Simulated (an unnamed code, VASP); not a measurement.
**AlN in VASP and in the unnamed code**

Contents of INCAR:

```
ALGO     = Normal         # electronic algorithm
EDIFF    = 1E-6           # SCF threshold, eV
ENCUT    = 520            # plane-wave cutoff, eV
GGA      = PS             # functional
ISIF     = 2              # what is computed and relaxed
ISMEAR   = -1             # smearing method
LASPH    = T              # aspherical terms in the spheres
LCHARG   = F              # write CHGCAR
LREAL    = F              # projectors in reciprocal space
LWAVE    = F              # write WAVECAR
NBANDS   = 16             # bands
NELM     = 100            # most SCF steps
PREC     = Accurate       # precision mode
SIGMA    = 0.02           # smearing width, eV
```

The input KPOINTS:

```
k-points
0
Gamma
  11 11 6
```

The input POSCAR:

```
AlN
1.0
    3.1110021516     -0.0466650323     -0.0466650323
   -1.5959141792      2.7175394106     -0.0170805873
   -0.0746700000     -0.0746700000      4.9780000000
Al N
2 2
Direct
    0.3333333333      0.6666666667      0.0000000000
    0.6666666667      0.3333333333      0.5000000000
    0.3333333333      0.6666666667      0.3850000000
    0.6666666667      0.3333333333      0.8850000000
```

Input for the unnamed code:

```yaml
crystal:
  lattice:
    - [3.1110021516, -0.0466650323, -0.0466650323]
    - [-1.5959141792, 2.7175394106, -0.0170805873]
    - [-0.07467, -0.07467, 4.978]
  atoms:
    - { symbol: Al, position: [0.3333333333, 0.6666666667, 0.0] }
    - { symbol: Al, position: [0.6666666667, 0.3333333333, 0.5] }
    - { symbol: "N", position: [0.3333333333, 0.6666666667, 0.385] }
    - { symbol: "N", position: [0.6666666667, 0.3333333333, 0.885] }
kpoints:
  mp_grid: { grid: [11, 11, 6] }
  band_path:
    path:
      - [0.0, 0.0, 0.0]
      - [0.0, 0.0, 0.5]
      - [-0.5, 0.5, 0.0]
      - [0.0, 0.0, 0.0]
      - [0.0, -0.5, 0.0]
      - [-0.5, 0.0, 0.5]
      - [0.0, 0.0, 0.0]
      - [-0.5, 0.0, 0.0]
      - [0.0, -0.5, 0.5]
    npoints: 5
scf:
  occupations: { method: fermi_dirac, width: 0.02 }
hamiltonian:
  xc: pbesol
  pseudopotentials: { kind: all_electron, lapw: { basis_error: 0.001 } }
output:
  forces: true
  stress: true
  eigenvalues: true
```

Change from the starting cell: equal xy, yz and zx shear strains of -3 %.

Alike in both runs: task single point; functional PBEsol; k mesh 11 × 11 × 6; occupations fermi-dirac, width 0.02 eV; no spin polarisation.

|  | VASP | unnamed code |
| --- | --- | --- |
| version | VASP 6.6.1 | unnamed code |
| potentials or method | VASP PAW PBE potentials, release 64 (Al, N), cutoff 520 eV | all-electron LAPW, scalar-relativistic |

|  | VASP | unnamed code | unnamed code less VASP |
| --- | --- | --- | --- |
| gap on the k mesh at the Fermi level (eV) | 4.01 | 4.01 | -0.005 |
| pressure (GPa) | 0.8 | 0.7 | -0.08 |
| traceless stress, the component that is largest in VASP (GPa) | 5.38 | 5.32 | -0.062 |
| rms of the force components (eV/Å) | 0.276 | 0.272 | -0.0043 |

VASP's potentials were made for PBE, not for PBEsol. Atom by atom the forces differ by 0.005 eV/Å (rms over components). The unnamed code ran all-electron here, and VASP with PAW potentials.

Time and hardware:

|  | VASP | unnamed code |
| --- | --- | --- |
| wall time | not given | 124 s |
| run on | 1 core | 1 thread |
| processor | AMD EPYC 9R45 (Zen 5) | Intel Xeon 6975P-C (Granite Rapids) |
| launch command | `mpirun -np 1 vasp_std > vasp.out` | `dft run input.yaml --threads 1 --pin off --max-ram 6144MiB --backend cpu --events-out ev --progress --plain --runs-dir out` |

Each run was timed once on a host shared with other jobs, which can slow it. A time includes anything else that the run computed. The unnamed code was a development build.
